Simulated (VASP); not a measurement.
# Ca (Fm-3m) in VASP: single point with PBEsol

Aim: the single point of Ca with PBEsol.

Program: VASP 6.6.1. These are calculated values, not measurements. Logs are shortened: lines on timing, memory, paths and dates and some standing lists are left out, and cuts for length are marked.

## Step 1: The cell of the first run

The structure is cubic, space group Fm-3m (No. 225). Conventional cell: a = 5.456 Å, b = 5.456 Å, c = 5.456 Å, α = 90.00°, β = 90.00°, γ = 90.00°. Ca (site symmetry m-3m) has 12 Ca at 3.86 Å within 5.1 Å.

## Step 2: Single point, PBEsol

INCAR reads:

```
  PREC = Accurate
  ENCUT = 500
  EDIFF = 1E-6
  ISMEAR = -1
  SIGMA = 0.08
  LREAL = F
  LASPH = T
  NELM = 120
  ALGO = Normal
  ISIF = 2
  LWAVE = F
  LCHARG = F
  GGA = PS
  NBANDS = 11
  GGA_COMPAT = F
```

KPOINTS reads:

```
Automatic mesh
0
Gamma
  13 13 13
```

POSCAR reads:

```
Ca
1.0
    0.0000000000      2.7279895927      2.7279895927
    2.7279895927      0.0000000000      2.7279895927
    2.7279895927      2.7279895927      0.0000000000
Ca
1
Direct
    0.0000000000      0.0000000000      0.0000000000
```

Potentials or basis: VASP PAW PBE potentials, release 64 (Ca_sv).

Run with:

```
> cat potpaw_PBE.64/Ca_sv/POTCAR > POTCAR
> mpirun -np 1 vasp_std > vasp.out
```

OUTCAR:

```text
PREC = Accurate
   ENCUT = 500
   EDIFF = 1E-6
   ISMEAR = -1
   LREAL = F
   LASPH = T
   NELM = 120
   ISIF = 2
   GGA = PS

 ion  position               nearest neighbor table
   1  0.000  0.000  0.000-

  LATTYP: Found a face centered cubic cell.
 ALAT       =     5.4559791854

  Lattice vectors:

 A1 = (   0.0000000000,   2.7279895927,   2.7279895927)
 A2 = (   2.7279895927,   0.0000000000,   2.7279895927)
 A3 = (   2.7279895927,   2.7279895927,   0.0000000000)

Analysis of symmetry for initial positions (statically):
=====================================================================
 Subroutine PRICEL returns:
 Original cell was already a primitive cell.

 Routine SETGRP: Setting up the symmetry group for a
 face centered cubic supercell.

 Subroutine GETGRP returns: Found 48 space group operations
 (whereof 48 operations were pure point group operations)
 out of a pool of 48 trial point group operations.

The static configuration has the point symmetry O_h .

Analysis of symmetry for dynamics (positions and initial velocities):
=====================================================================
 Subroutine PRICEL returns:
 Original cell was already a primitive cell.

 Routine SETGRP: Setting up the symmetry group for a
 face centered cubic supercell.

 Subroutine GETGRP returns: Found 48 space group operations
 (whereof 48 operations were pure point group operations)
 out of a pool of 48 trial point group operations.

The dynamic configuration has the point symmetry O_h .

 Subroutine INISYM returns: Found 48 space group operations
 (whereof 48 operations are pure point group operations),
 and found     1 'primitive' translations

----------------------------------------------------------------------------------------

                                     Primitive cell

  volume of cell :      40.6030

  direct lattice vectors                    reciprocal lattice vectors
     0.000000000  2.727989593  2.727989593    -0.183285157  0.183285157  0.183285157
     2.727989593  0.000000000  2.727989593     0.183285157 -0.183285157  0.183285157
     2.727989593  2.727989593  0.000000000     0.183285157  0.183285157 -0.183285157

  length of vectors
     3.857959880  3.857959880  3.857959880     0.317459204  0.317459204  0.317459204

  position of ions in fractional coordinates (direct lattice)
     0.000000000  0.000000000  0.000000000

  ion indices of the primitive-cell ions
   primitive index   ion index
                 1           1

----------------------------------------------------------------------------------------

 KPOINTS: Automatic mesh

Automatic generation of k-mesh.
 Grid dimensions read from file:
 generate k-points for:   13   13   13

 Generating k-lattice:

  Cartesian coordinates                     Fractional coordinates (reciprocal lattice)
    -0.014098858  0.014098858  0.014098858     0.076923077  0.000000000  0.000000000
     0.014098858 -0.014098858  0.014098858     0.000000000  0.076923077  0.000000000
     0.014098858  0.014098858 -0.014098858     0.000000000  0.000000000  0.076923077

  Length of vectors
     0.024419939  0.024419939  0.024419939

  Shift w.r.t. Gamma in fractional coordinates (k-lattice)
     0.000000000  0.000000000  0.000000000

 Subroutine IBZKPT returns following result:
 ===========================================

 Found     84 irreducible k-points:

 Following reciprocal coordinates:
            Coordinates               Weight
  0.000000  0.000000  0.000000      1.000000
  0.076923  0.000000  0.000000      8.000000
  0.153846  0.000000  0.000000      8.000000
  0.230769  0.000000  0.000000      8.000000
  0.307692  0.000000  0.000000      8.000000
  0.384615  0.000000  0.000000      8.000000
[... 16 lines left out ...]
  0.384615  0.153846  0.000000     24.000000
  0.461538  0.153846  0.000000     24.000000
 [... further k-points ...]
   k-points           NKPTS =     84   k-points in BZ     NKDIM =     84   number of bands    NBANDS=     11
   number of dos      NEDOS =    301   number of ions     NIONS =      1
   total plane-waves  NPLWV =  21952
   dimension x,y,z NGX =    28 NGY =   28 NGZ =   28
   dimension x,y,z NGXF=    56 NGYF=   56 NGZF=   56
   ions per type =               1
   NGX,Y,Z   is equivalent  to a cutoff of  12.07, 12.07, 12.07 a.u.
   NGXF,Y,Z  is equivalent  to a cutoff of  24.13, 24.13, 24.13 a.u.
 SYSTEM =  unknown system
   PREC   = accura    normal or accurate (medium, high low for compatibility)
   ISTART =      0    job   : 0-new  1-cont  2-samecut
   ICHARG =      2    charge: 1-file 2-atom 10-const
   ISPIN  =      1    spin polarized calculation?
   LNONCOLLINEAR =      F non collinear calculations
   LSORBIT =      F    spin-orbit coupling
   LASPH  =      T    aspherical Exc in radial PAW
   ENCUT  =  500.0 eV  36.75 Ry    6.06 a.u.   7.03  7.03  7.03*2*pi/ulx,y,z
   NELM   =    120;   NELMIN=  2; NELMDL= -5     # of ELM steps
   EDIFF  = 0.1E-05   stopping-criterion for ELM
   LREAL  =      F    real-space projection
   EDIFFG = 0.1E-04   stopping-criterion for IOM
   NSW    =      0    number of steps for IOM
   IBRION =     -1    ionic relax: 0-MD 1-quasi-New 2-CG
   NFREE  =      0    steps in history (QN), initial steepest desc. (CG)
   ISIF   =      2    stress and relaxation
   ISYM   =      2    0-nonsym 1-usesym 2-fastsym
   POTIM  = 0.5000    time-step for ionic-motion
   TEBEG  =    0.0;   TEEND  =   0.0 temperature during run
   PSTRESS=    0.0 pullay stress
   NELECT =      10.0000    total number of electrons
   NUPDOWN=      -1.0000    fix difference up-down
   EMIN   =  10.00;   EMAX   =-10.00  energy-range for DOS
   EFERMI =   0.00;   METHOD = LEGACY
   ISMEAR =    -1;   SIGMA  =   0.08  broadening in eV -4-tet -1-fermi 0-gaus
   EFERMI_NEDOS =   21; number of points for ismear=-14 and -15
   IALGO  =     38    algorithm
   IMIX   =      4    mixing-type and parameters
     AMIX     =   0.40;   BMIX     =  1.00
     AMIX_MAG =   1.60;   BMIX_MAG =  1.00
  volume/ion in A,a.u.               =      40.60       274.00
  Fermi-wavevector in a.u.,A,eV,Ry     =   1.026177  1.939193 14.327458  1.053038
  Thomas-Fermi vector in A             =   2.160056
   LORBIT       =      0    0 simple, 1 ext, 2 COOP (PROOUT), +10 PAW based schemes
   GGA     = PS    functional components
   LHFCALC =     F    Hartree Fock is set to
   AEXX    =    0.0000 exact exchange contribution
   IVDW    =     0    specifies the selected vdW correction
   LEPSILON=     F    determine dielectric tensor
   LRPA    =     F    only Hartree local field effects (RPA)
 non-spin polarized calculation
  energy-cutoff  :      500.00
  volume of cell :       40.60
 maximum number of plane-waves:      1042
   NGX = 13   NGY = 13   NGZ = 13

 number of electron      10.0000000 magnetization

 number of electron       9.9999997 magnetization

 Free energy of the ion-electron system (eV)
  ---------------------------------------------------
  ext. energy  EPLUGINS =         0.00000000
  ---------------------------------------------------
  free energy    TOTEN  =        -2.14738182 eV

  energy without entropy =       -2.12063417  energy(sigma->0) =       -2.13400800

 E-fermi :   2.0451     XC(G=0):  -7.9333

 val. band max:        2.0118018428   @ k =  -0.3077   0.3846   0.0769
 cond. band min:       2.0452542584   @ k =   0.4615   0.0000   0.0000
 fundamental gap:      0.0334524156
 Fermi energy:         2.0451209339

 k-point     1 :       0.0000    0.0000    0.0000
  band No.  band energies     occupation
      1     -39.7053      2.00000
      2     -20.6919      2.00000
      3     -20.6919      2.00000
      4     -20.6919      2.00000
      5      -2.0593      2.00000
      6       4.4220      0.00000
      7       4.4220      0.00000
      8       4.4220      0.00000
      9       5.5519      0.00000
     10       5.5519      0.00000
     11      11.3390      0.00000

 k-point     2 :       0.0769    0.0000    0.0000
  band No.  band energies     occupation
      1     -39.7043      2.00000
      2     -20.7015      2.00000
      3     -20.6933      2.00000
      4     -20.6933      2.00000
      5      -1.9545      2.00000
      6       4.3075      0.00000
      7       4.4628      0.00000
      8       4.4628      0.00000
      9       5.5160      0.00000
     10       5.5160      0.00000
     11      11.4748      0.00000

 k-point     3 :       0.1538    0.0000    0.0000
  band No.  band energies     occupation
      1     -39.7017      2.00000
      2     -20.7276      2.00000
      3     -20.6968      2.00000
      4     -20.6968      2.00000
      5      -1.6464      2.00000
      6       4.0039      0.00000
      7       4.5499      0.00000
      8       4.5499      0.00000
      9       5.4587      0.00000
     10       5.4587      0.00000
     11      11.2148      0.00000

 k-point     4 :       0.2308    0.0000    0.0000
  band No.  band energies     occupation
      1     -39.6979      2.00000
      2     -20.7643      2.00000
      3     -20.7018      2.00000
      4     -20.7018      2.00000
      5      -1.1551      2.00000
      6       3.5878      0.00000
      7       4.5768      0.00000
      8       4.5768      0.00000
      9       5.5165      0.00000
     10       5.5165      0.00000
     11       9.9936      0.00000
[... 239 lines left out ...]
 k-point    22 :       0.3077    0.1538    0.0000
  band No.  band energies     occupation
      1     -39.6941      2.00000
      2     -20.7817      2.00000
      3     -20.7169      2.00000
      4     -20.7160      2.00000
      5      -0.6223      2.00000
      6       3.3173      0.00000
      7       4.2899      0.00000
      8       4.7804      0.00000
      9       5.2864      0.00000
     10       5.9349      0.00000
     11       9.7420      0.00000

 k-point    23 :       0.3846    0.1538    0.0000
  band No.  band energies     occupation
      1     -39.6907      2.00000
      2     -20.8119      2.00000
      3     -20.7238      2.00000
      4     -20.7211      2.00000
      5       0.0350      2.00000
      6       2.9180      0.00004
      7       4.0550      0.00000
      8       4.7099      0.00000
      9       5.6886      0.00000
     10       6.1580      0.00000
     11       8.5607      0.00000

 k-point    24 :       0.4615    0.1538    0.0000
  band No.  band energies     occupation
      1     -39.6881      2.00000
      2     -20.8337      2.00000
      3     -20.7318      2.00000
      4     -20.7226      2.00000
      5       0.7568      2.00000
      6       2.4340      0.01537
      7       3.9282      0.00000
      8       4.6166      0.00000
      9       6.1099      0.00000
     10       6.3017      0.00000
     11       7.6774      0.00000

 [... further k-points ...]

------------------------ aborting loop because EDIFF is reached ----------------------------------------

  FORCE on cell =-STRESS in cart. coord.  units (eV):
  Direction    XX          YY          ZZ          XY          YZ          ZX
  --------------------------------------------------------------------------------------
  -------------------------------------------------------------------------------------
  Total       -0.0035483     -0.0035483     -0.0035483      0.0000000      0.0000000      0.0000000
  in kB       -0.1400156     -0.1400156     -0.1400156      0.0000000      0.0000000      0.0000000
  external PRESSURE =      -0.1400156 kB  Pullay stress =       0.0000000 kB

 VOLUME and BASIS-vectors are now :
 -----------------------------------------------------------------------------
  energy-cutoff  :      500.00
  volume of cell :       40.60
      direct lattice vectors                 reciprocal lattice vectors
     0.000000000  2.727989593  2.727989593    -0.183285157  0.183285157  0.183285157
     2.727989593  0.000000000  2.727989593     0.183285157 -0.183285157  0.183285157
     2.727989593  2.727989593  0.000000000     0.183285157  0.183285157 -0.183285157

 POSITION                                       TOTAL-FORCE (eV/Angst)
 -----------------------------------------------------------------------------------
      0.00000      0.00000      0.00000        -0.000000     -0.000000     -0.000000
 -----------------------------------------------------------------------------------
    total drift:                               -0.000000     -0.000000     -0.000000

  FREE ENERGIE OF THE ION-ELECTRON SYSTEM (eV)
  ---------------------------------------------------
  free  energy   TOTEN  =        -2.1473818192 eV

  energy  without entropy=       -2.1206341710  energy(sigma->0) =       -2.13400800
```

Wall time 26 s (1 thread of Intel Xeon (Emerald Rapids), shared host); peak memory 0.17 GiB.

What came out:

- Free energy: -2.1474 eV
- Pressure: 0.0 GPa
- Band gap on the k mesh: zero (bands 5 and 6 overlap by 0.20 eV)

Levels at points of the mesh, in eV from the Fermi level:
```tsv
k point	band 2	band 3	band 4	band 5	band 6	band 7	band 8	band 9
(0.00, 0.00, 0.00)	-22.74	-22.74	-22.74	-4.10	2.38	2.38	2.38	3.51
```

Caveat: the PAW data sets were made with another functional, which shifts forces and pressure a little.

The gap in the log of VASP goes by the Fermi energy; the results here count the filled bands.